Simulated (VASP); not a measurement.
# Lu (Pm-3m) in VASP: further runs

Runs on Lu. Level: PBE. Tasks: single point.

Program: VASP 6.6.1. These are calculated values, not measurements. Logs are shortened: lines on timing, memory, paths and dates and some standing lists are left out, and cuts for length are marked.

## 1. The cell of the first run

Symmetry: Pm-3m, No. 221, cubic system. Conventional cell: a = 3.138 Å, b = 3.138 Å, c = 3.138 Å, α = 90.00°, β = 90.00°, γ = 90.00°. Lu (site symmetry m-3m) has 6 Lu at 3.14 Å within 4.1 Å.

This isn't the form of Lu at room conditions, which is hcp.

## 2. Single point, PBE (30.90 Å³/atom)

INCAR

```
SYSTEM = Lu
ALGO = Normal
EDIFF = 1E-6
ENCUT = 520
GGA = PE
ISIF = 2
ISMEAR = -1
LASPH = .TRUE.
LCHARG = .FALSE.
LREAL = .FALSE.
LWAVE = .FALSE.
NBANDS = 18
NELM = 60
PREC = Accurate
SIGMA = 0.03
```

KPOINTS

```
k-points
0
G
  13 13 13
  0 0 0
```

POSCAR

```
Lu
1.0
    3.1380053472      0.0000000000      0.0000000000
    0.0000000000      3.1380053472      0.0000000000
    0.0000000000      0.0000000000      3.1380053472
Lu
1
Direct
    0.0000000000      0.0000000000      0.0000000000
```

Potentials or basis: VASP PAW PBE potentials, release 64 (Lu).

On the command line:

```bash
$ cat potpaw_PBE.64/Lu/POTCAR > POTCAR
$ mpirun -np 1 vasp_std > vasp.out
```

OUTCAR:

```text
SYSTEM = Lu
   EDIFF = 1E-6
   ENCUT = 520
   GGA = PE
   ISIF = 2
   ISMEAR = -1
   LASPH = .TRUE.
   LREAL = .FALSE.
   NELM = 60
   PREC = Accurate

 ion  position               nearest neighbor table
   1  0.000  0.000  0.000-

  LATTYP: Found a simple cubic cell.
 ALAT       =     3.1380053472

  Lattice vectors:

 A1 = (   3.1380053472,   0.0000000000,   0.0000000000)
 A2 = (   0.0000000000,   3.1380053472,   0.0000000000)
 A3 = (   0.0000000000,   0.0000000000,   3.1380053472)

Analysis of symmetry for initial positions (statically):
=====================================================================
 Subroutine PRICEL returns:
 Original cell was already a primitive cell.

 Routine SETGRP: Setting up the symmetry group for a
 simple cubic supercell.

 Subroutine GETGRP returns: Found 48 space group operations
 (whereof 48 operations were pure point group operations)
 out of a pool of 48 trial point group operations.

The static configuration has the point symmetry O_h .

Analysis of symmetry for dynamics (positions and initial velocities):
=====================================================================
 Subroutine PRICEL returns:
 Original cell was already a primitive cell.

 Routine SETGRP: Setting up the symmetry group for a
 simple cubic supercell.

 Subroutine GETGRP returns: Found 48 space group operations
 (whereof 48 operations were pure point group operations)
 out of a pool of 48 trial point group operations.

The dynamic configuration has the point symmetry O_h .

 Subroutine INISYM returns: Found 48 space group operations
 (whereof 48 operations are pure point group operations),
 and found     1 'primitive' translations

----------------------------------------------------------------------------------------

                                     Primitive cell

  volume of cell :      30.9002

  direct lattice vectors                    reciprocal lattice vectors
     3.138005347  0.000000000  0.000000000     0.318673772  0.000000000  0.000000000
     0.000000000  3.138005347  0.000000000     0.000000000  0.318673772  0.000000000
     0.000000000  0.000000000  3.138005347     0.000000000  0.000000000  0.318673772

  length of vectors
     3.138005347  3.138005347  3.138005347     0.318673772  0.318673772  0.318673772

  position of ions in fractional coordinates (direct lattice)
     0.000000000  0.000000000  0.000000000

  ion indices of the primitive-cell ions
   primitive index   ion index
                 1           1

----------------------------------------------------------------------------------------

 KPOINTS: k-points

Automatic generation of k-mesh.
 Grid dimensions read from file:
 generate k-points for:   13   13   13

 Generating k-lattice:

  Cartesian coordinates                     Fractional coordinates (reciprocal lattice)
     0.024513367  0.000000000  0.000000000     0.076923077  0.000000000  0.000000000
     0.000000000  0.024513367  0.000000000     0.000000000  0.076923077  0.000000000
     0.000000000  0.000000000  0.024513367     0.000000000  0.000000000  0.076923077

  Length of vectors
     0.024513367  0.024513367  0.024513367

  Shift w.r.t. Gamma in fractional coordinates (k-lattice)
     0.000000000  0.000000000  0.000000000

 Subroutine IBZKPT returns following result:
 ===========================================

 Found     84 irreducible k-points:

 Following reciprocal coordinates:
            Coordinates               Weight
  0.000000  0.000000  0.000000      1.000000
  0.076923  0.000000  0.000000      6.000000
  0.153846  0.000000  0.000000      6.000000
  0.230769  0.000000  0.000000      6.000000
  0.307692  0.000000  0.000000      6.000000
  0.384615  0.000000  0.000000      6.000000
[... 16 lines left out ...]
  0.307692  0.307692  0.000000     12.000000
  0.384615  0.307692  0.000000     24.000000
 [... further k-points ...]
   k-points           NKPTS =     84   k-points in BZ     NKDIM =     84   number of bands    NBANDS=     18
   number of dos      NEDOS =    301   number of ions     NIONS =      1
   total plane-waves  NPLWV =  13824
   dimension x,y,z NGX =    24 NGY =   24 NGZ =   24
   dimension x,y,z NGXF=    48 NGYF=   48 NGZF=   48
   ions per type =               1
   NGX,Y,Z   is equivalent  to a cutoff of  12.71, 12.71, 12.71 a.u.
   NGXF,Y,Z  is equivalent  to a cutoff of  25.43, 25.43, 25.43 a.u.
 SYSTEM =  Lu
   PREC   = accura    normal or accurate (medium, high low for compatibility)
   ISTART =      0    job   : 0-new  1-cont  2-samecut
   ICHARG =      2    charge: 1-file 2-atom 10-const
   ISPIN  =      1    spin polarized calculation?
   LNONCOLLINEAR =      F non collinear calculations
   LSORBIT =      F    spin-orbit coupling
   LASPH  =      T    aspherical Exc in radial PAW
   ENCUT  =  520.0 eV  38.22 Ry    6.18 a.u.   5.83  5.83  5.83*2*pi/ulx,y,z
   NELM   =     60;   NELMIN=  2; NELMDL= -5     # of ELM steps
   EDIFF  = 0.1E-05   stopping-criterion for ELM
   LREAL  =      F    real-space projection
   EDIFFG = 0.1E-04   stopping-criterion for IOM
   NSW    =      0    number of steps for IOM
   IBRION =     -1    ionic relax: 0-MD 1-quasi-New 2-CG
   NFREE  =      0    steps in history (QN), initial steepest desc. (CG)
   ISIF   =      2    stress and relaxation
   ISYM   =      2    0-nonsym 1-usesym 2-fastsym
   POTIM  = 0.5000    time-step for ionic-motion
   TEBEG  =    0.0;   TEEND  =   0.0 temperature during run
   PSTRESS=    0.0 pullay stress
   NELECT =      25.0000    total number of electrons
   NUPDOWN=      -1.0000    fix difference up-down
   EMIN   =  10.00;   EMAX   =-10.00  energy-range for DOS
   EFERMI =   0.00;   METHOD = LEGACY
   ISMEAR =    -1;   SIGMA  =   0.03  broadening in eV -4-tet -1-fermi 0-gaus
   EFERMI_NEDOS =   21; number of points for ismear=-14 and -15
   IALGO  =     38    algorithm
   IMIX   =      4    mixing-type and parameters
     AMIX     =   0.40;   BMIX     =  1.00
     AMIX_MAG =   1.60;   BMIX_MAG =  1.00
  volume/ion in A,a.u.               =      30.90       208.52
  Fermi-wavevector in a.u.,A,eV,Ry     =   1.525461  2.882704 31.661189  2.327032
  Thomas-Fermi vector in A             =   2.633628
   LORBIT       =      0    0 simple, 1 ext, 2 COOP (PROOUT), +10 PAW based schemes
   GGA     = PE    functional components
   LHFCALC =     F    Hartree Fock is set to
   AEXX    =    0.0000 exact exchange contribution
   IVDW    =     0    specifies the selected vdW correction
   LEPSILON=     F    determine dielectric tensor
   LRPA    =     F    only Hartree local field effects (RPA)
 non-spin polarized calculation
  energy-cutoff  :      520.00
  volume of cell :       30.90
 maximum number of plane-waves:       851
 NGX is ok and might be reduce to    24
   NGX = 11   NGY = 11   NGZ = 11

 number of electron      24.9999984 magnetization

 Free energy of the ion-electron system (eV)
  ---------------------------------------------------
  ext. energy  EPLUGINS =         0.00000000
  ---------------------------------------------------
  free energy    TOTEN  =        -3.65445331 eV

  energy without entropy =       -3.64831301  energy(sigma->0) =       -3.65138316

 E-fermi :   1.9776     XC(G=0): -10.3332

 val. band max:        1.9345931472   @ k =   0.1538   0.0769   0.0000
 cond. band min:       1.9783594716   @ k =   0.4615   0.3846   0.3846
 fundamental gap:      0.0437663243
 Fermi energy:         1.9776263640

 k-point     1 :       0.0000    0.0000    0.0000
  band No.  band energies     occupation
      1     -54.6372      2.00000
      2     -25.0052      2.00000
      3     -25.0052      2.00000
      4     -25.0052      2.00000
      5      -3.8228      2.00000
      6      -3.3710      2.00000
[... 10 lines left out ...]
     17       8.3438      0.00000
     18      12.9812      0.00000

 k-point     2 :       0.0769    0.0000    0.0000
  band No.  band energies     occupation
      1     -54.6352      2.00000
      2     -25.0440      2.00000
      3     -25.0019      2.00000
      4     -25.0019      2.00000
      5      -3.6939      2.00000
      6      -3.3734      2.00000
[... 10 lines left out ...]
     17       8.3617      0.00000
     18      12.2709      0.00000

 k-point     3 :       0.1538    0.0000    0.0000
  band No.  band energies     occupation
      1     -54.6297      2.00000
      2     -25.1503      2.00000
      3     -24.9930      2.00000
      4     -24.9930      2.00000
      5      -3.3802      2.00000
      6      -3.3717      2.00000
[... 10 lines left out ...]
     17       8.4116      0.00000
     18      11.0469      0.00000

 k-point     4 :       0.2308    0.0000    0.0000
  band No.  band energies     occupation
      1     -54.6219      2.00000
      2     -25.2967      2.00000
      3     -24.9803      2.00000
      4     -24.9803      2.00000
      5      -3.3895      2.00000
      6      -3.3874      2.00000
[... 10 lines left out ...]
     17       8.4833      0.00000
     18      10.0653      0.00000

 k-point     5 :       0.3077    0.0000    0.0000
  band No.  band energies     occupation
      1     -54.6137      2.00000
      2     -25.4482      2.00000
      3     -24.9667      2.00000
      4     -24.9667      2.00000
      5      -3.4094      2.00000
      6      -3.3990      2.00000
[... 10 lines left out ...]
     17       8.5610      0.00000
     18       9.6733      0.00000

 k-point     6 :       0.3846    0.0000    0.0000
  band No.  band energies     occupation
      1     -54.6068      2.00000
      2     -25.5709      2.00000
      3     -24.9555      2.00000
      4     -24.9555      2.00000
      5      -3.4262      2.00000
      6      -3.4067      2.00000
[... 307 lines left out ...]
 k-point    21 :       0.3846    0.2308    0.0000
  band No.  band energies     occupation
      1     -54.5919      2.00000
      2     -25.5351      2.00000
      3     -25.2352      2.00000
      4     -24.9316      2.00000
      5      -3.4182      2.00000
      6      -3.3847      2.00000
[... 10 lines left out ...]
     17       7.2007      0.00000
     18      10.5404      0.00000

 k-point    22 :       0.4615    0.2308    0.0000
  band No.  band energies     occupation
      1     -54.5880      2.00000
      2     -25.6019      2.00000
      3     -25.2274      2.00000
      4     -24.9254      2.00000
      5      -3.4264      2.00000
      6      -3.3880      2.00000
[... 10 lines left out ...]
     17       7.2551      0.00000
     18      10.6052      0.00000

 k-point    23 :       0.3077    0.3077    0.0000
  band No.  band energies     occupation
      1     -54.5905      2.00000
      2     -25.4042      2.00000
      3     -25.3883      2.00000
      4     -24.9295      2.00000
      5      -3.4029      2.00000
      6      -3.4001      2.00000
[... 10 lines left out ...]
     17       6.6454      0.00000
     18      10.9724      0.00000

 k-point    24 :       0.3846    0.3077    0.0000
  band No.  band energies     occupation
      1     -54.5838      2.00000
      2     -25.5157      2.00000
      3     -25.3808      2.00000
      4     -24.9187      2.00000
      5      -3.4156      2.00000
      6      -3.4000      2.00000
[... 10 lines left out ...]
     17       6.6205      0.00000
     18      10.6399      0.00000

 [... further k-points ...]

------------------------ aborting loop because EDIFF is reached ----------------------------------------

  FORCE on cell =-STRESS in cart. coord.  units (eV):
  Direction    XX          YY          ZZ          XY          YZ          ZX
  --------------------------------------------------------------------------------------
  -------------------------------------------------------------------------------------
  Total        0.4168790      0.4168790      0.4168790     -0.0000000      0.0000000      0.0000000
  in kB       21.6152176     21.6152176     21.6152176     -0.0000000      0.0000000      0.0000000
  external PRESSURE =      21.6152176 kB  Pullay stress =       0.0000000 kB

 VOLUME and BASIS-vectors are now :
 -----------------------------------------------------------------------------
  energy-cutoff  :      520.00
  volume of cell :       30.90
      direct lattice vectors                 reciprocal lattice vectors
     3.138005347  0.000000000  0.000000000     0.318673772  0.000000000  0.000000000
     0.000000000  3.138005347  0.000000000     0.000000000  0.318673772  0.000000000
     0.000000000  0.000000000  3.138005347     0.000000000  0.000000000  0.318673772

 POSITION                                       TOTAL-FORCE (eV/Angst)
 -----------------------------------------------------------------------------------
      0.00000      0.00000      0.00000         0.000000      0.000000      0.000000
 -----------------------------------------------------------------------------------
    total drift:                                0.000000      0.000000      0.000000

  FREE ENERGIE OF THE ION-ELECTRON SYSTEM (eV)
  ---------------------------------------------------
  free  energy   TOTEN  =        -3.6544533072 eV

  energy  without entropy=       -3.6483130087  energy(sigma->0) =       -3.65138316
```

Wall time 11 s (1 thread of Intel Xeon 8481C, shared host); peak memory 0.18 GiB.

Results:

- Free energy: -3.6545 eV
- Pressure: 2.2 GPa
- Band gap on the k mesh: zero (an odd number of electrons rules out a gap without spin polarisation)

Caveat: spin-orbit coupling is left out, which moves the levels of the heavy elements.

## 3. Single point, PBE (33.84 Å³/atom)

This run uses another cell than the first one, of 33.84 Å³/atom.

INCAR

```
SYSTEM = Lu
PREC = Accurate
ENCUT = 520
EDIFF = 1E-7
ISMEAR = -1
SIGMA = 0.03
LREAL = .False.
LASPH = .True.
NELM = 100
ALGO = Normal
ISIF = 2
LWAVE = .False.
LCHARG = .False.
GGA = PE
NBANDS = 18
```

KPOINTS

```
regular mesh
0
Gamma
  13 13 13
  0 0 0
```

POSCAR

```
Lu
1.0
    3.2345446773      0.0000000000      0.0000000000
    0.0000000000      3.2345446773      0.0000000000
    0.0000000000      0.0000000000      3.2345446773
Lu
1
Direct
    0.0000000000      0.0000000000      0.0000000000
```

Potentials or basis: VASP PAW PBE potentials, release 64 (Lu).

On the command line:

```bash
$ cat potpaw_PBE.64/Lu/POTCAR > POTCAR
$ mpirun -np 1 vasp_std > vasp.out
```

OUTCAR:

```text
SYSTEM = Lu
   PREC = Accurate
   ENCUT = 520
   EDIFF = 1E-7
   ISMEAR = -1
   LREAL = .False.
   LASPH = .True.
   NELM = 100
   ISIF = 2
   GGA = PE

 ion  position               nearest neighbor table
   1  0.000  0.000  0.000-

  LATTYP: Found a simple cubic cell.
 ALAT       =     3.2345446773

  Lattice vectors:

 A1 = (   3.2345446773,   0.0000000000,   0.0000000000)
 A2 = (   0.0000000000,   3.2345446773,   0.0000000000)
 A3 = (   0.0000000000,   0.0000000000,   3.2345446773)

Analysis of symmetry for initial positions (statically):
=====================================================================
 Subroutine PRICEL returns:
 Original cell was already a primitive cell.

 Routine SETGRP: Setting up the symmetry group for a
 simple cubic supercell.

 Subroutine GETGRP returns: Found 48 space group operations
 (whereof 48 operations were pure point group operations)
 out of a pool of 48 trial point group operations.

The static configuration has the point symmetry O_h .

Analysis of symmetry for dynamics (positions and initial velocities):
=====================================================================
[... 152 lines left out ...]

  energy without entropy =       -3.65958971  energy(sigma->0) =       -3.66299777

 E-fermi :   1.6291     XC(G=0):  -9.9243

 val. band max:        1.6284733729   @ k =   0.1538   0.0769   0.0000
 cond. band min:       1.6308734786   @ k =   0.2308   0.0769   0.0000
 fundamental gap:      0.0024001057
 Fermi energy:         1.6290913651

 k-point     1 :       0.0000    0.0000    0.0000
  band No.  band energies     occupation
      1     -55.1629      2.00000
      2     -25.5873      2.00000
      3     -25.5873      2.00000
      4     -25.5873      2.00000
      5      -3.9497      2.00000
      6      -3.8641      2.00000
[... 481 lines left out ...]
      5      -3.8998      2.00000
      6      -3.8873      2.00000
[... 10 lines left out ...]
     17       5.9229      0.00000
     18       9.5741      0.00000

 [... further k-points ...]

------------------------ aborting loop because EDIFF is reached ----------------------------------------

  FORCE on cell =-STRESS in cart. coord.  units (eV):
  Direction    XX          YY          ZZ          XY          YZ          ZX
  --------------------------------------------------------------------------------------
  -------------------------------------------------------------------------------------
  Total       -0.1590569     -0.1590569     -0.1590569      0.0000000     -0.0000000      0.0000000
  in kB       -7.5304985     -7.5304985     -7.5304985      0.0000000     -0.0000000      0.0000000
  external PRESSURE =      -7.5304985 kB  Pullay stress =       0.0000000 kB

 VOLUME and BASIS-vectors are now :
 -----------------------------------------------------------------------------
  energy-cutoff  :      520.00
  volume of cell :       33.84
      direct lattice vectors                 reciprocal lattice vectors
     3.234544677  0.000000000  0.000000000     0.309162525  0.000000000  0.000000000
     0.000000000  3.234544677  0.000000000     0.000000000  0.309162525  0.000000000
     0.000000000  0.000000000  3.234544677     0.000000000  0.000000000  0.309162525

 POSITION                                       TOTAL-FORCE (eV/Angst)
 -----------------------------------------------------------------------------------
      0.00000      0.00000      0.00000         0.000000      0.000000      0.000000
 -----------------------------------------------------------------------------------
    total drift:                                0.000000      0.000000      0.000000

  FREE ENERGIE OF THE ION-ELECTRON SYSTEM (eV)
  ---------------------------------------------------
  free  energy   TOTEN  =        -3.6664058268 eV

  energy  without entropy=       -3.6595897109  energy(sigma->0) =       -3.66299777
```

OSZICAR:

```text
N       E                     dE             d eps       ncg     rms          rms(c)
DAV:   1     0.916760867392E+02    0.91676E+02   -0.10445E+04  3754   0.455E+03
DAV:   2     0.275620262456E+01   -0.88920E+02   -0.87085E+02  3192   0.368E+02
DAV:   3    -0.350547237920E+01   -0.62617E+01   -0.61721E+01  3428   0.744E+01
DAV:   4    -0.375799385404E+01   -0.25252E+00   -0.25076E+00  4380   0.123E+01
DAV:   5    -0.376392525216E+01   -0.59314E-02   -0.59293E-02  3590   0.154E+00    0.292E+00
DAV:   6    -0.368840680955E+01    0.75518E-01   -0.17954E-01  4590   0.574E+00    0.132E+00
DAV:   7    -0.366747343554E+01    0.20933E-01   -0.40525E-02  4514   0.131E+00    0.224E-01
DAV:   8    -0.366617909874E+01    0.12943E-02   -0.45895E-03  4502   0.732E-01    0.887E-02
DAV:   9    -0.366640490243E+01   -0.22580E-03   -0.45336E-04  4702   0.201E-01    0.108E-02
DAV:  10    -0.366640594404E+01   -0.10416E-05   -0.20817E-05  3978   0.379E-02    0.409E-03
DAV:  11    -0.366640610838E+01   -0.16434E-06   -0.16820E-06  3970   0.869E-03    0.370E-03
DAV:  12    -0.366640591492E+01    0.19346E-06   -0.36754E-07  3574   0.690E-03    0.111E-03
DAV:  13    -0.366640582680E+01    0.88116E-07   -0.28713E-08  1884   0.184E-03
   1 F= -.36664058E+01 E0= -.36629978E+01  d E =-.681612E-02
```

stdout:

```text
POSCAR found type information on POSCAR Lu
 POSCAR found :  1 types and       1 ions
 scaLAPACK will be used
 LDA part: xc-table for (Slater+PW92), standard interpolation
 POSCAR, INCAR and KPOINTS ok, starting setup
 FFT: planning ... GRIDC
 FFT: planning ... GRID_SOFT
 FFT: planning ... GRID
 WAVECAR not read
 entering main loop
```

Wall time 12 s (1 thread of Intel Xeon 8481C, shared host); peak memory 0.18 GiB.

Results:

- Free energy: -3.6664 eV
- Pressure: -0.8 GPa
- Band gap on the k mesh: zero (an odd number of electrons rules out a gap without spin polarisation)

Caveat: spin-orbit coupling is left out, which moves the levels of the heavy elements.

The gap in the log of VASP goes by the Fermi energy; the results here count the filled bands.